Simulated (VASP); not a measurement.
# Ag6PdRh3 (P1) in VASP: a series of runs

The runs below take Ag6PdRh3 through single point, with PBE.

All numbers are computed with VASP 6.6.1; they aren't measurements. Logs are shortened: lines on timing, memory, paths and dates and some standing lists are left out, and cuts for length are marked.

## 1. The cell of the first run

The typed cell holds 20 atoms: a = 7.512 Å, b = 7.532 Å, c = 7.524 Å, α = 108.45°, β = 108.63°, γ = 111.41°.

## 2. Single point, PBE

The input, INCAR:

```
ALGO = Fast
EDIFF = 1E-7
ENCUT = 520
GGA = PE
ISIF = 2
ISMEAR = 0
ISYM = 0
LASPH = True
LCHARG = True
LELF = True
LREAL = Auto
LVHAR = True
LWAVE = False
NBANDS = 137
NELM = 80
PREC = Accurate
SIGMA = 0.1
```

The input, KPOINTS:

```
Automatic mesh
0
Gamma
  2 2 2
  0.5 0.5 0.5
```

The input, POSCAR:

```
Ag6PdRh3
1.0
   -5.8855196906      4.2286122931      1.9762314514
    5.8984089342      4.2474503435     -1.9752398213
   -1.9600959715     -4.2419973517     -5.8966924605
Rh Pd Ag
6 2 12
Direct
    0.1947099721      0.3826739111      0.5741569460
    0.7086922916      0.8945437185      0.6018744761
    0.2852067716      0.0980559333      0.3809635250
    0.4142277089      0.8251621968      0.2352515470
    0.9849953934      0.0026344051      0.0014482053
    0.9122239074      0.2897415005      0.2057238977
    0.6439733892      0.5504191444      0.6947283410
    0.8427591750      0.9498720122      0.3028698120
    0.0537016572      0.3526084816      0.9028524746
    0.1054446452      0.7021083412      0.8115071166
    0.5476959958      0.8469056118      0.9007794718
    0.1490396873      0.0509888435      0.6965665273
    0.2502642348      0.7458600411      0.4997005860
    0.5993423323      0.1972024119      0.7942177814
    0.3563681273      0.4549766957      0.2972846308
    0.7556133959      0.2553150249      0.5044370161
    0.8033952145      0.5956896292      0.3972255028
    0.4510838792      0.1486750910      0.1005737672
    0.4953506064      0.5060497772     -0.0058380234
    0.9480811841      0.6509949906      0.1003078426
```

Potentials or basis: VASP PAW PBE potentials, release 64 (Rh_pv, Pd, Ag).

Run with:

```sh
$ cat potpaw_PBE.64/Rh_pv/POTCAR potpaw_PBE.64/Pd/POTCAR potpaw_PBE.64/Ag/POTCAR > POTCAR
$ mpirun -np 1 vasp_std > vasp.out
```

OUTCAR:

```text
EDIFF = 1E-7
   ENCUT = 520
   GGA = PE
   ISIF = 2
   ISMEAR = 0
   ISYM = 0
   LASPH = True
   LREAL = Auto
   NELM = 80
   PREC = Accurate

 ion  position               nearest neighbor table
   1  0.195  0.383  0.574-   6 2.57   3 2.63   8 2.80  15 2.82  19 2.83   7 2.83  12 2.87  13 2.87
                            16 2.89  10 2.94  11 2.99   9 3.02
   2  0.709  0.895  0.602-   4 2.67   5 2.69  17 2.76   7 2.81  12 2.82   8 2.83  14 2.83  15 2.85
                             9 2.92  11 2.93  13 2.94  16 2.96
   3  0.285  0.098  0.381-   1 2.63   4 2.66   5 2.68  18 2.83  20 2.84  15 2.85   8 2.87  14 2.89
                             7 2.93  12 2.94  16 2.98  13 3.01
   4  0.414  0.825  0.235-   3 2.66   2 2.67  13 2.76  16 2.76   8 2.82  10 2.87  15 2.87  18 2.88
                            19 2.91  20 2.92  11 3.02   9 3.04
   5  0.985  0.003  0.001-   6 2.58   3 2.68   2 2.69  11 2.79   8 2.87   9 2.87  10 2.87   7 2.89
                            20 2.91  15 2.94  12 2.99  18 3.00
   6  0.912  0.290  0.206-   1 2.57   5 2.58   8 2.80  17 2.84  15 2.85  16 2.89  11 2.89  13 2.89
                            14 2.90   9 2.90  18 2.96  20 3.01
   7  0.644  0.550  0.695-  15 2.74  11 2.76  16 2.79   2 2.81  20 2.81   1 2.83  19 2.87   5 2.89
                            17 2.91  14 2.92   3 2.93  10 2.94
   8  0.843  0.950  0.303-  16 2.75  12 2.75  11 2.76   6 2.80   1 2.80  20 2.81   4 2.82   2 2.83
                            19 2.87   5 2.87   3 2.87  17 2.91
   9  0.054  0.353  0.903-  15 2.74  16 2.77  12 2.78  20 2.80  19 2.84  10 2.85   5 2.87  14 2.90
[... 9 lines left out ...]
  14  0.599  0.197  0.794-   2 2.83  19 2.85  16 2.86   3 2.89  13 2.89  12 2.89   9 2.90   6 2.90
                            20 2.91   7 2.92  11 2.92  18 2.93
  15  0.356  0.455  0.297-   7 2.74   9 2.74  13 2.77  18 2.78   1 2.82   6 2.85   2 2.85   3 2.85
                            19 2.87  17 2.87   4 2.87   5 2.94
  16  0.756  0.255  0.504-   8 2.75   4 2.76   9 2.77  18 2.79   7 2.79  17 2.86  14 2.86  10 2.88
                             6 2.89   1 2.89   2 2.96   3 2.98
  17  0.803  0.596  0.397-   2 2.76  10 2.84   6 2.84  19 2.84  20 2.86  13 2.86  16 2.86  15 2.87
                            18 2.88  12 2.91   7 2.91   8 2.91
  18  0.451  0.149  0.101-  11 2.77  15 2.78  16 2.79  12 2.81   3 2.83  10 2.86  17 2.88   4 2.88
                            14 2.93   6 2.96  19 2.98   5 3.00
  19  0.495  0.506  0.994-  11 2.80   1 2.83   9 2.84  17 2.84  14 2.85  15 2.87   8 2.87   7 2.87
                            20 2.90  12 2.91   4 2.91  18 2.98
  20  0.948  0.651  0.100-  13 2.79   9 2.80   8 2.81   7 2.81   3 2.84  10 2.85  17 2.86  19 2.90
                            14 2.91   5 2.91   4 2.92   6 3.01

IMPORTANT INFORMATION: All symmetrisations will be switched off!
NOSYMM: (Re-)initialisation of all symmetry stuff for point group C_1.

----------------------------------------------------------------------------------------

                                     Primitive cell

  volume of cell :     327.1759

  direct lattice vectors                    reciprocal lattice vectors
    -5.885519691  4.228612293  1.976231451    -0.102161786  0.118140631 -0.051029512
[... 121 lines left out ...]
     AMIX_MAG =   1.60;   BMIX_MAG =  1.00
  volume/ion in A,a.u.               =      16.36       110.39
  Fermi-wavevector in a.u.,A,eV,Ry     =   1.480538  2.797811 29.823869  2.191993
  Thomas-Fermi vector in A             =   2.594560
   LORBIT       =      0    0 simple, 1 ext, 2 COOP (PROOUT), +10 PAW based schemes
   GGA     = PE    functional components
   LHFCALC =     F    Hartree Fock is set to
   AEXX    =    0.0000 exact exchange contribution
   IVDW    =     0    specifies the selected vdW correction
   LEPSILON=     F    determine dielectric tensor
   LRPA    =     F    only Hartree local field effects (RPA)
 non-spin polarized calculation
 RMM-DIIS sequential band-by-band and
 Gauss-broadening in eV      SIGMA  =   0.10
  energy-cutoff  :      520.00
  volume of cell :      327.18
 maximum number of plane-waves:      8838
   NGX = 27   NGY = 27   NGZ = 27

 number of electron     242.0000012 magnetization

 Free energy of the ion-electron system (eV)
  ---------------------------------------------------
  ext. energy  EPLUGINS =         0.00000000
  ---------------------------------------------------
  free energy    TOTEN  =       -82.91076579 eV

  energy without entropy =      -82.79145695  energy(sigma->0) =      -82.85111137

 E-fermi :   8.6833     XC(G=0): -12.5868

 val. band max:        8.6697017520   @ k =  -0.2500  -0.2500   0.2500
 cond. band min:       8.6888919778   @ k =  -0.2500   0.2500   0.2500
 fundamental gap:      0.0191902258
 Fermi energy:         8.6832722905

 k-point     1 :       0.2500    0.2500    0.2500
  band No.  band energies     occupation
      1     -37.3959      2.00000
      2     -37.3629      2.00000
      3     -37.3239      2.00000
      4     -37.2946      2.00000
      5     -37.1345      2.00000
      6     -37.0498      2.00000
[... 533 lines left out ...]
    132      11.8096      0.00000
    133      12.6307      0.00000
 [bands above 133 left out]

------------------------ aborting loop because EDIFF is reached ----------------------------------------

  FORCE on cell =-STRESS in cart. coord.  units (eV):
  Direction    XX          YY          ZZ          XY          YZ          ZX
  --------------------------------------------------------------------------------------
  -------------------------------------------------------------------------------------
  Total       -0.1511197     -0.2711977     -0.1676667      0.0148147     -0.0295136     -0.0190871
  in kB       -0.7400320     -1.3280526     -0.8210626      0.0725473     -0.1445281     -0.0934696
  external PRESSURE =      -0.9630491 kB  Pullay stress =       0.0000000 kB

 VOLUME and BASIS-vectors are now :
 -----------------------------------------------------------------------------
  energy-cutoff  :      520.00
  volume of cell :      327.18
      direct lattice vectors                 reciprocal lattice vectors
    -5.885519691  4.228612293  1.976231451    -0.102161786  0.118140631 -0.051029512
     5.898408934  4.247450343 -1.975239821     0.050589482  0.117914269 -0.101642109
    -1.960095971 -4.241997352 -5.896692460    -0.051184914  0.000095693 -0.152641263

 POSITION                                       TOTAL-FORCE (eV/Angst)
 -----------------------------------------------------------------------------------
     -0.01420      0.01317     -3.75671        -0.001137     -0.001518     -0.029078
     -0.07437      4.24317     -3.91547        -0.014483      0.004184      0.010964
     -1.84694      0.00647     -1.87647         0.006769      0.001908     -0.003072
      1.96808      4.25851     -2.19849        -0.000188     -0.009598      0.011443
     -5.78451      4.17021      1.93284        -0.003502     -0.003597      0.014964
     -4.06314      4.21542      0.01737         0.009865      0.001532     -0.002789
[... 12 lines left out ...]
     -1.87916      0.02683     -5.88291        -0.009151     -0.001147     -0.005293
     -1.93673      6.34863     -0.00373        -0.003365     -0.001300     -0.002962
 -----------------------------------------------------------------------------------
    total drift:                                0.004168      0.006235     -0.000091

  FREE ENERGIE OF THE ION-ELECTRON SYSTEM (eV)
  ---------------------------------------------------
  free  energy   TOTEN  =       -82.9107657879 eV

  energy  without entropy=      -82.7914569544  energy(sigma->0) =      -82.85111137
```

OSZICAR:

```text
N       E                     dE             d eps       ncg     rms          rms(c)
DAV:   1     0.242501669322E+04    0.24250E+04   -0.13383E+05  1192   0.185E+03
DAV:   2     0.343248964554E+02   -0.23907E+04   -0.23153E+04  1154   0.504E+02
DAV:   3    -0.860099515072E+02   -0.12033E+03   -0.11029E+03  1294   0.107E+02
[... 14 lines left out ...]
RMM:  18    -0.829107644836E+02    0.72099E-05   -0.14584E-04  1252   0.282E-02    0.180E-02
RMM:  19    -0.829107666970E+02   -0.22133E-05   -0.29967E-05  1204   0.136E-02    0.165E-02
RMM:  20    -0.829107653934E+02    0.13036E-05   -0.97107E-06  1178   0.835E-03    0.547E-03
RMM:  21    -0.829107659478E+02   -0.55441E-06   -0.36767E-06  1256   0.406E-03    0.295E-03
RMM:  22    -0.829107658450E+02    0.10274E-06   -0.51297E-07   862   0.187E-03    0.111E-03
RMM:  23    -0.829107657879E+02    0.57185E-07   -0.14602E-07   637   0.975E-04
   1 F= -.82910766E+02 E0= -.82851111E+02  d E =-.119309E+00
```

Wall time 8.7 min (1 thread of Intel Xeon Platinum 8124M at 3.00GHz (Skylake/Cascade Lake), shared host); peak memory 0.49 GiB.

What came out:

```
Free energy            : -82.9108 eV
Pressure               : -0.1 GPa
Largest force          : 0.029 eV/Å
Band gap on the k mesh : zero (bands 121 and 122 overlap by 0.03 eV)
```

Forces on the atoms (eV/Å):
```
Rh  -0.001 -0.002 -0.029
Rh  -0.014  0.004  0.011
Rh   0.007  0.002 -0.003
Rh   0.000 -0.010  0.011
Rh  -0.004 -0.004  0.015
Rh   0.010  0.002 -0.003
Pd   0.004 -0.001  0.001
Pd  -0.001  0.004 -0.002
Ag  -0.005  0.001 -0.004
Ag   0.003  0.001  0.004
Ag   0.003  0.001 -0.002
Ag  -0.002 -0.002 -0.005
Ag   0.001  0.002  0.007
Ag   0.002 -0.002  0.002
Ag   0.007  0.006  0.003
Ag   0.000 -0.002  0.004
Ag   0.002  0.002 -0.003
Ag   0.001  0.000  0.001
Ag  -0.009 -0.001 -0.005
Ag  -0.003 -0.001 -0.003
```

Levels at points of the mesh, in eV from the Fermi level:
```csv
k point,band 117,band 118,band 119,band 120,band 121,band 122,band 123,band 124,band 125,band 126
"(0.25, 0.25, 0.25)",-0.30,-0.26,-0.13,-0.04,0.02,0.15,0.69,0.77,1.13,1.19
```

Caveat: the k points lie up to 0.51 Å⁻¹ apart.

## 3. Single point, PBE

This run uses another cell than the first one, of 16.32 Å³/atom.

The input, INCAR:

```
SYSTEM = Ag6PdRh3
ALGO = Normal
EDIFF = 1E-6
ENCUT = 520
GGA = PE
ISIF = 2
ISMEAR = 0
ISYM = 0
LASPH = .TRUE.
LCHARG = .TRUE.
LELF = .TRUE.
LREAL = Auto
LVHAR = .TRUE.
LWAVE = .FALSE.
NBANDS = 137
NELM = 60
PREC = Accurate
SIGMA = 0.1
```

KPOINTS is that of step 2.

The input, POSCAR:

```
Ag6PdRh3
1.0
   -5.9798984524      4.0500176049      2.0487780100
    5.9714217119      4.0324829355     -2.0391388928
   -1.9717269281     -4.0463604230     -6.0889307257
Rh Pd Ag
6 2 12
Direct
    0.1071245185      0.7128043019      0.8141487593
    0.6905066871      0.8867098009      0.5783697262
    0.3682457762      0.4688913075      0.2999766061
    0.4040622593      0.7947144794      0.1971314545
    0.7914234547      0.6016320867      0.4006040366
    0.8300890989      0.9364437722      0.3033376538
    0.4489464640      0.1504640877      0.1045943922
    0.8987758970      0.2996641581      0.2043117899
    0.0503873126      0.3538674483      0.9022258711
    0.5494547766      0.8507639013      0.9034016506
    0.1425750054      0.0413090776      0.6963607565
    0.1974553124      0.3950142956      0.5930572971
    0.2463838364      0.7432922205      0.4981165309
    0.6000911461      0.1928348889      0.7989333757
    0.6557178169      0.5551758321      0.6986113808
    0.2970092595      0.0991229932      0.3951934645
   -0.0024652111      0.0088034357      0.0033475163
    0.7520060957      0.2523915324      0.4999718323
    0.4980921287      0.4921873943     -0.0069006991
    0.9506222618      0.6532419133      0.1044909012
```

Potentials or basis: VASP PAW PBE potentials, release 64 (Rh_pv, Pd, Ag).

Run with:

```sh
$ cat potpaw_PBE.64/Rh_pv/POTCAR potpaw_PBE.64/Pd/POTCAR potpaw_PBE.64/Ag/POTCAR > POTCAR
$ mpirun -np 1 vasp_std > vasp.out
```

It took 8.4 min on 1 thread of Intel Xeon Platinum 8124M at 3.00GHz (Skylake/Cascade Lake), shared host; peak memory 0.51 GiB.

The run converged. Its results:

| Quantity | Value |
| --- | --- |
| Free energy | -83.3655 eV |
| Pressure | -0.1 GPa |
| Largest force | 0.015 eV/Å |

Forces in eV/Å, atoms in the order of the input:
```
Rh   0.003  0.000  0.002
Rh   0.004  0.001 -0.012
Rh   0.003  0.005  0.003
Rh  -0.014 -0.002  0.000
Rh  -0.003  0.002  0.002
Rh  -0.001 -0.009  0.001
Pd   0.003  0.011  0.000
Pd   0.004 -0.001 -0.002
Ag   0.001 -0.003 -0.001
Ag   0.001  0.004  0.000
Ag  -0.003  0.002 -0.002
Ag   0.002 -0.001  0.001
Ag   0.001 -0.003  0.002
Ag   0.000 -0.002  0.000
Ag   0.000 -0.001 -0.001
Ag  -0.004  0.002  0.001
Ag  -0.004 -0.002  0.001
Ag   0.002  0.002  0.001
Ag  -0.001 -0.002  0.003
Ag   0.005 -0.002  0.000
```

Levels at points of the mesh, in eV from the Fermi level:
```csv
k point,band 117,band 118,band 119,band 120,band 121,band 122,band 123,band 124,band 125,band 126
"(0.25, 0.25, 0.25)",-0.37,-0.28,-0.23,-0.13,-0.05,0.01,0.81,0.93,1.05,1.23
```

Caveat: the k points lie up to 0.52 Å⁻¹ apart.

## 4. Single point, PBE

The input, INCAR:

```
SYSTEM = Ag6PdRh3
  ALGO = Normal
  EDIFF = 1E-7
  ENCUT = 520
  GGA = PE
  ISIF = 2
  ISMEAR = 0
  ISYM = 0
  LASPH = .TRUE.
  LCHARG = .TRUE.
  LELF = .TRUE.
  LREAL = Auto
  LVHAR = .TRUE.
  LWAVE = .FALSE.
  NBANDS = 137
  NELM = 80
  PREC = Accurate
  SIGMA = 0.1
```

KPOINTS is that of step 3.

The input, POSCAR:

```
Ag6PdRh3
1.0
   -6.0136804383      4.0437817988      1.9857815052
    6.0146526873      4.0778504051     -2.0510019709
   -1.9939073936     -4.0121438148     -5.9886622259
Rh Pd Ag
6 2 12
Direct
    0.0352850530      0.3502656172      0.8884530355
    0.1744495907      0.3924187392      0.5940281190
    0.6281189376      0.2193894597      0.8172029141
    0.7684768523      0.2561518004      0.5007617894
    0.8893506025      0.2960980943      0.1980999444
    0.9440490806      0.6291355327      0.0935144669
    0.0051477962      1.0075842133      0.0047838448
    0.4592345915      0.1543161531      0.1060041726
    0.0997398114      0.7073881278      0.8064942560
    0.5473102416      0.8499268774      0.8950348524
    0.1584823772      0.0599453370      0.7084976524
    0.2466308300      0.7501591917      0.5002594195
    0.6481348910      0.5483890480      0.7003537461
    0.7023171662      0.9047589420      0.6006274236
    0.3071027287      0.1051569532      0.4078308125
    0.3379534156      0.4442234440      0.2955755587
    0.4000635736      0.8034084218      0.2012870562
    0.7958508675      0.5963883678      0.3972437944
    0.8530360321      0.9451901726      0.2938645938
    0.4938861214      0.4964747006      0.9941698269
```

Run with:

```sh
$ cat potpaw_PBE.64/Rh_pv/POTCAR potpaw_PBE.64/Pd/POTCAR potpaw_PBE.64/Ag/POTCAR > POTCAR
$ mpirun -np 1 vasp_std > vasp.out
```

It took 9.4 min on 1 thread of Intel Xeon Platinum 8124M at 3.00GHz (Skylake/Cascade Lake), shared host; peak memory 0.51 GiB.

The run converged. Its results:

| Property | Result |
| --- | --- |
| Free energy | -83.5728 eV |
| Pressure | -0.1 GPa |
| Largest force | 0.022 eV/Å |

Forces in eV/Å, atoms in the order of the input:
```
Rh   0.003  0.008  0.002
Rh   0.001 -0.003  0.008
Rh   0.005 -0.018  0.008
Rh  -0.003  0.007 -0.001
Rh  -0.019  0.000 -0.012
Rh   0.000  0.008 -0.008
Pd   0.001  0.007 -0.004
Pd   0.000  0.004  0.005
Ag   0.007 -0.003 -0.005
Ag   0.003  0.003  0.000
Ag   0.002  0.003 -0.003
Ag  -0.002  0.004  0.000
Ag  -0.002  0.002 -0.003
Ag   0.004 -0.007  0.001
Ag   0.003 -0.006  0.004
Ag   0.002 -0.004  0.004
Ag   0.003 -0.005  0.001
Ag   0.001 -0.005 -0.007
Ag  -0.008  0.003  0.006
Ag  -0.002  0.002  0.004
```

Levels at points of the mesh, in eV from the Fermi level:
| k point | band 118 | band 119 | band 120 | band 121 | band 122 | band 123 | band 124 | band 125 |
| --- | --- | --- | --- | --- | --- | --- | --- | --- |
| (0.25, 0.25, 0.25) | -0.24 | -0.18 | -0.12 | -0.06 | 0.11 | 0.93 | 1.02 | 1.10 |

Caveat: the k points lie up to 0.52 Å⁻¹ apart.

## 5. The runs side by side

```tsv
cell	pressure (GPa)	largest force (eV/Å)
a = 7.512, b = 7.532, c = 7.524 Å, angles 108.4, 108.6, 111.4°, 20 atoms, atomic positions A	-0.1	0.03
a = 7.507, b = 7.488, c = 7.572 Å, angles 106.0, 107.5, 114.8°, 20 atoms, atomic positions B	-0.1	0.01
a = 7.514, b = 7.551, c = 7.479 Å, angles 106.5, 106.7, 114.8°, 20 atoms, atomic positions C	-0.1	0.02
```

Alike in all rows: task single point; level PBE; potentials or basis VASP PAW PBE potentials, release 64 (Rh_pv, Pd, Ag); no spin polarisation; k mesh 2 × 2 × 2, shifted; cutoff (eV) 520; smearing gaussian 0.1 eV.

Caveats: all runs use coarse meshes.

Total energies depend on the potentials used, so only differences within one code and one set of settings carry meaning.
